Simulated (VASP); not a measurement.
# Ti in VASP: single point with PBE

Aim: the single point of Ti with PBE.

All numbers are computed with VASP 6.6.1; they aren't measurements. Logs are shortened: lines on timing, memory, paths and dates and some standing lists are left out, and cuts for length are marked.

**1. The cell of the first run**

The cell holds a sublattice, 4 atoms: a = 4.343 Å, b = 4.343 Å, c = 4.386 Å, α = 90.00°, β = 90.00°, γ = 90.00°.

**2. Single point, PBE, collinear spin**

INCAR reads:

```
SYSTEM = Ti
ALGO     = Normal         ! electronic algorithm
EDIFF    = 1E-6           ! SCF threshold, eV
ENCUT    = 400            ! plane-wave cutoff, eV
GGA      = PE             ! functional
GGA_COMPAT= .FALSE.      
ISIF     = 2              ! what is computed and relaxed
ISMEAR   = 0              ! smearing method
ISPIN    = 2              ! spin polarisation
LASPH    = .TRUE.         ! aspherical terms in the spheres
LCHARG   = .FALSE.        ! write CHGCAR
LMAXMIX  = 4              ! l up to which the mixer works
LORBIT   = 11             ! projections on sites
LREAL    = .FALSE.        ! projectors in reciprocal space
LWAVE    = .FALSE.        ! write WAVECAR
MAGMOM   = 1 1 1 1        ! initial moments
NBANDS   = 36             ! bands
NELM     = 200            ! most SCF steps
PREC     = Accurate       ! precision mode
SIGMA    = 0.1            ! smearing width, eV
```

KPOINTS reads:

```
k-points
0
G
  8 8 8
  0 0 0
```

POSCAR reads:

```
Ti
1.0
    4.3428484600      0.0000000000      0.0000000000
    0.0000000000      4.3428484600      0.0000000000
    0.0000000000      0.0000000000      4.3858918900
Ti
4
Direct
    0.7381011600      0.2618988400      0.0000000000
    0.2618988400      0.7381011600      0.0000000000
    0.2618988400      0.2618988400      0.5000000000
    0.7381011600      0.7381011600      0.5000000000
```

Potentials or basis: VASP PAW PBE potentials, release 64 (Ti_sv).

Started as:

```bash
cat potpaw_PBE.64/Ti_sv/POTCAR > POTCAR
mpirun -np 1 vasp_std > vasp.out
```

OUTCAR:

```text
SYSTEM = Ti
   EDIFF = 1E-6
   ENCUT = 400
   GGA = PE
   ISIF = 2
   ISMEAR = 0
   ISPIN = 2
   LASPH = .TRUE.
   LORBIT = 11
   LREAL = .FALSE.
   NELM = 200
   PREC = Accurate

 ion  position               nearest neighbor table
   1  0.738  0.262  0.000-
   2  0.262  0.738  0.000-
   3  0.262  0.262  0.500-
   4  0.738  0.738  0.500-

  LATTYP: Found a simple tetragonal cell.
 ALAT       =     4.3428484600
 C/A-ratio  =     1.0099113359

  Lattice vectors:

 A1 = (   4.3428484600,   0.0000000000,   0.0000000000)
 A2 = (   0.0000000000,   4.3428484600,   0.0000000000)
 A3 = (   0.0000000000,   0.0000000000,   4.3858918900)

Analysis of symmetry for initial positions (statically):
=====================================================================
 Subroutine PRICEL returns:
 Original cell was already a primitive cell.

 Routine SETGRP: Setting up the symmetry group for a
 simple tetragonal supercell.

 Subroutine GETGRP returns: Found 16 space group operations
 (whereof  8 operations were pure point group operations)
 out of a pool of 16 trial point group operations.

The static configuration has the point symmetry D_2h.
 The point group associated with its full space group is D_4h.

Analysis of symmetry for dynamics (positions and initial velocities):
=====================================================================
 Subroutine PRICEL returns:
 Original cell was already a primitive cell.

 Routine SETGRP: Setting up the symmetry group for a
 simple tetragonal supercell.

 Subroutine GETGRP returns: Found 16 space group operations
 (whereof  8 operations were pure point group operations)
 out of a pool of 16 trial point group operations.

The dynamic configuration has the point symmetry D_2h.
 The point group associated with its full space group is D_4h.

Analysis of structural, dynamic, and magnetic symmetry:
=====================================================================
 Subroutine PRICEL returns:
 Original cell was already a primitive cell.

 Routine SETGRP: Setting up the symmetry group for a
 simple tetragonal supercell.

 Subroutine GETGRP returns: Found 16 space group operations
 (whereof  8 operations were pure point group operations)
 out of a pool of 16 trial point group operations.

The overall configuration has the point symmetry D_2h.
 The point group associated with its full space group is D_4h.

 Subroutine INISYM returns: Found 16 space group operations
 (whereof  8 operations are pure point group operations),
 and found     1 'primitive' translations

----------------------------------------------------------------------------------------

                                     Primitive cell

  volume of cell :      82.7194

  direct lattice vectors                    reciprocal lattice vectors
     4.342848460  0.000000000  0.000000000     0.230263618  0.000000000  0.000000000
     0.000000000  4.342848460  0.000000000     0.000000000  0.230263618  0.000000000
     0.000000000  0.000000000  4.385891890     0.000000000  0.000000000  0.228003796

  length of vectors
     4.342848460  4.342848460  4.385891890     0.230263618  0.230263618  0.228003796

  position of ions in fractional coordinates (direct lattice)
     0.738101160  0.261898840  0.000000000
     0.261898840  0.738101160  0.000000000
     0.261898840  0.261898840  0.500000000
     0.738101160  0.738101160  0.500000000

  ion indices of the primitive-cell ions
   primitive index   ion index
                 1           1
                 2           2
                 3           3
                 4           4

----------------------------------------------------------------------------------------

 KPOINTS: k-points

Automatic generation of k-mesh.
 Grid dimensions read from file:
 generate k-points for:    8    8    8

 Generating k-lattice:

  Cartesian coordinates                     Fractional coordinates (reciprocal lattice)
     0.028782952  0.000000000  0.000000000     0.125000000  0.000000000  0.000000000
     0.000000000  0.028782952  0.000000000     0.000000000  0.125000000  0.000000000
     0.000000000  0.000000000  0.028500475     0.000000000  0.000000000  0.125000000

  Length of vectors
     0.028782952  0.028782952  0.028500475

  Shift w.r.t. Gamma in fractional coordinates (k-lattice)
     0.000000000  0.000000000  0.000000000

 Subroutine IBZKPT returns following result:
 ===========================================

 Found     75 irreducible k-points:

 Following reciprocal coordinates:
            Coordinates               Weight
  0.000000  0.000000  0.000000      1.000000
  0.125000  0.000000  0.000000      4.000000
  0.250000  0.000000  0.000000      4.000000
  0.375000  0.000000  0.000000      4.000000
  0.500000  0.000000  0.000000      2.000000
  0.125000  0.125000  0.000000      4.000000
[... 16 lines left out ...]
  0.375000  0.125000  0.125000     16.000000
  0.500000  0.125000  0.125000      8.000000
 [... further k-points ...]
   k-points           NKPTS =     75   k-points in BZ     NKDIM =     75   number of bands    NBANDS=     36
   number of dos      NEDOS =    301   number of ions     NIONS =      4
   total plane-waves  NPLWV =  23520
   dimension x,y,z NGX =    28 NGY =   28 NGZ =   30
   dimension x,y,z NGXF=    56 NGYF=   56 NGZF=   60
   ions per type =               4
   NGX,Y,Z   is equivalent  to a cutoff of  10.72, 10.72, 11.37 a.u.
   NGXF,Y,Z  is equivalent  to a cutoff of  21.44, 21.44, 22.74 a.u.
 SYSTEM =  Ti
   PREC   = accura    normal or accurate (medium, high low for compatibility)
   ISTART =      0    job   : 0-new  1-cont  2-samecut
   ICHARG =      2    charge: 1-file 2-atom 10-const
   ISPIN  =      2    spin polarized calculation?
   LNONCOLLINEAR =      F non collinear calculations
   LSORBIT =      F    spin-orbit coupling
   LASPH  =      T    aspherical Exc in radial PAW
   ENCUT  =  400.0 eV  29.40 Ry    5.42 a.u.   7.08  7.08  7.15*2*pi/ulx,y,z
   NELM   =    200;   NELMIN=  2; NELMDL= -5     # of ELM steps
   EDIFF  = 0.1E-05   stopping-criterion for ELM
   LREAL  =      F    real-space projection
[... 7 lines left out ...]
   TEBEG  =    0.0;   TEEND  =   0.0 temperature during run
   PSTRESS=    0.0 pullay stress
   NELECT =      48.0000    total number of electrons
   NUPDOWN=      -1.0000    fix difference up-down
   EMIN   =  10.00;   EMAX   =-10.00  energy-range for DOS
   EFERMI =   0.00;   METHOD = LEGACY
   ISMEAR =     0;   SIGMA  =   0.10  broadening in eV -4-tet -1-fermi 0-gaus
   EFERMI_NEDOS =   21; number of points for ismear=-14 and -15
   IALGO  =     38    algorithm
   IMIX   =      4    mixing-type and parameters
     AMIX     =   0.40;   BMIX     =  1.00
     AMIX_MAG =   1.60;   BMIX_MAG =  1.00
  volume/ion in A,a.u.               =      20.68       139.55
  Fermi-wavevector in a.u.,A,eV,Ry     =   1.365483  2.580388 25.368642  1.864543
  Thomas-Fermi vector in A             =   2.491707
   LORBIT       =     11    0 simple, 1 ext, 2 COOP (PROOUT), +10 PAW based schemes
   GGA     = PE    functional components
   LHFCALC =     F    Hartree Fock is set to
   AEXX    =    0.0000 exact exchange contribution
   IVDW    =     0    specifies the selected vdW correction
   LEPSILON=     F    determine dielectric tensor
   LRPA    =     F    only Hartree local field effects (RPA)
 spin polarized calculation
 Gauss-broadening in eV      SIGMA  =   0.10
  energy-cutoff  :      400.00
  volume of cell :       82.72
 maximum number of plane-waves:      1521
   NGX = 15   NGY = 15   NGZ = 15

 number of electron      48.0000006 magnetization       0.0033289

 Free energy of the ion-electron system (eV)
  ---------------------------------------------------
  ext. energy  EPLUGINS =         0.00000000
  ---------------------------------------------------
  free energy    TOTEN  =       -30.42787877 eV

  energy without entropy =      -30.38186118  energy(sigma->0) =      -30.40486998

 E-fermi :   6.5203     XC(G=0): -10.6959

 val. band max:        6.5200052201   @ k =   0.5000   0.2500   0.1250
 cond. band min:       6.5208426251   @ k =   0.5000   0.2500   0.1250
 fundamental gap:      0.0008374050
 Fermi energy:         6.5202529440

 spin component 1

 k-point     1 :       0.0000    0.0000    0.0000
  band No.  band energies     occupation
      1     -50.5252      1.00000
      2     -50.4476      1.00000
      3     -50.4432      1.00000
      4     -50.4432      1.00000
      5     -26.9103      1.00000
      6     -26.8970      1.00000
[... 28 lines left out ...]
     35       9.5090      0.00000
     36       9.5457      0.00000
[... 866 lines left out ...]
      6     -26.8272      1.00000
[... 28 lines left out ...]
     35       8.9835      0.00000
     36       9.0771      0.00000

 [... further k-points ...]

 spin component 2

 k-point     1 :       0.0000    0.0000    0.0000
  band No.  band energies     occupation
      1     -50.5247      1.00000
      2     -50.4471      1.00000
      3     -50.4427      1.00000
      4     -50.4427      1.00000
      5     -26.9098      1.00000
      6     -26.8965      1.00000
[... 28 lines left out ...]
     35       9.5133      0.00000
     36       9.5411      0.00000
[... 866 lines left out ...]
      6     -26.8267      1.00000
[... 28 lines left out ...]
     35       8.9839      0.00000
     36       9.0774      0.00000

 [... further k-points ...]
[... 5 lines left out ...]
  --------------------------------------------------------------------------------------
  -------------------------------------------------------------------------------------
  Total       -7.0301724     -7.0301724     -7.2595949      0.0000000      0.0000000      0.0000000
  in kB     -136.1661902   -136.1661902   -140.6098342      0.0000000      0.0000000      0.0000000
  external PRESSURE =    -137.6474049 kB  Pullay stress =       0.0000000 kB

 VOLUME and BASIS-vectors are now :
 -----------------------------------------------------------------------------
  energy-cutoff  :      400.00
  volume of cell :       82.72
      direct lattice vectors                 reciprocal lattice vectors
     4.342848460  0.000000000  0.000000000     0.230263618  0.000000000  0.000000000
     0.000000000  4.342848460  0.000000000     0.000000000  0.230263618  0.000000000
     0.000000000  0.000000000  4.385891890     0.000000000  0.000000000  0.228003796

 POSITION                                       TOTAL-FORCE (eV/Angst)
 -----------------------------------------------------------------------------------
      3.20546      1.13739      0.00000         0.081537     -0.081537      0.000000
      1.13739      3.20546      0.00000        -0.081537      0.081537     -0.000000
      1.13739      1.13739      2.19295        -0.081537     -0.081537      0.000000
      3.20546      3.20546      2.19295         0.081537      0.081537     -0.000000
 -----------------------------------------------------------------------------------
    total drift:                                0.000000      0.000000      0.000000

  FREE ENERGIE OF THE ION-ELECTRON SYSTEM (eV)
  ---------------------------------------------------
  free  energy   TOTEN  =       -30.4278787740 eV

  energy  without entropy=      -30.3818611809  energy(sigma->0) =      -30.40486998

 total charge

# of ion       s       p       d       tot
------------------------------------------
    1        2.215   6.089   1.783  10.087
    2        2.215   6.089   1.783  10.087
    3        2.215   6.089   1.783  10.087
    4        2.215   6.089   1.783  10.087
--------------------------------------------------
tot          8.860  24.356   7.134  40.350

 magnetization (x)

# of ion       s       p       d       tot
------------------------------------------
    1        0.000   0.000   0.000   0.000
    2        0.000   0.000   0.000   0.000
    3        0.000   0.000   0.000   0.000
    4        0.000   0.000   0.000   0.000
--------------------------------------------------
tot          0.000   0.000   0.002   0.002
```

Run time: 4.9 min. Hardware: 1 thread of AMD EPYC 7R13, shared host; peak memory 0.28 GiB.

Results:

- Free energy: -30.4279 eV
- Pressure: -13.8 GPa
- Largest force: 0.115 eV/Å
- Band gap on the k mesh: zero (filled and empty bands overlap)
- Net moment: 0.00 μB per cell
- Valence electrons inside the program's atomic spheres: Ti 10.09

Forces in eV/Å, atoms in the order of the input:
```
Ti   0.082 -0.082  0.000
Ti  -0.082  0.082  0.000
Ti  -0.082 -0.082  0.000
Ti   0.082  0.082  0.000
```

Stress tensor (GPa, compression positive):
```
-13.62   0.00   0.00
  0.00 -13.62   0.00
  0.00   0.00 -14.06
```

Levels at points of the mesh, in eV from the Fermi level:
Spin up:
| k point | band 20 | band 21 | band 22 | band 23 | band 24 | band 25 | band 26 | band 27 | band 28 | band 29 |
| --- | --- | --- | --- | --- | --- | --- | --- | --- | --- | --- |
| (0.00, 0.00, 0.00) | -2.05 | -1.36 | -1.32 | -1.31 | 0.68 | 0.76 | 0.76 | 1.76 | 1.84 | 2.08 |
| (0.50, 0.00, 0.00) | -1.19 | -0.66 | -0.44 | -0.41 | -0.36 | -0.23 | -0.14 | 0.71 | 1.30 | 1.38 |
| (0.50, 0.50, 0.00) | -2.04 | -0.56 | -0.30 | -0.30 | -0.08 | -0.04 | 0.04 | 0.04 | 0.08 | 1.38 |
| (0.00, 0.00, 0.50) | -1.20 | -0.54 | -0.54 | -0.33 | -0.33 | -0.25 | -0.25 | 0.94 | 0.94 | 1.40 |
| (0.50, 0.00, 0.50) | -2.07 | -0.44 | -0.44 | -0.25 | -0.25 | 0.14 | 0.14 | 0.14 | 0.14 | 1.31 |
| (0.50, 0.50, 0.50) | -2.22 | 0.28 | 0.28 | 0.30 | 0.30 | 0.59 | 0.59 | 0.62 | 0.62 | 0.69 |
Spin down:
| k point | band 22 | band 23 | band 24 | band 25 | band 26 | band 27 |
| --- | --- | --- | --- | --- | --- | --- |
| (0.00, 0.00, 0.00) | -1.32 | -1.31 | 0.68 | 0.76 | 0.76 | 1.76 |
| (0.50, 0.00, 0.00) | -0.44 | -0.41 | -0.36 | -0.23 | -0.14 | 0.71 |
| (0.50, 0.50, 0.00) | -0.30 | -0.30 | -0.08 | -0.04 | 0.05 | 0.05 |
| (0.00, 0.00, 0.50) | -0.54 | -0.32 | -0.32 | -0.25 | -0.25 | 0.94 |
| (0.50, 0.00, 0.50) | -0.44 | -0.25 | -0.25 | 0.14 | 0.14 | 0.14 |
| (0.50, 0.50, 0.50) | 0.28 | 0.30 | 0.30 | 0.59 | 0.59 | 0.62 |
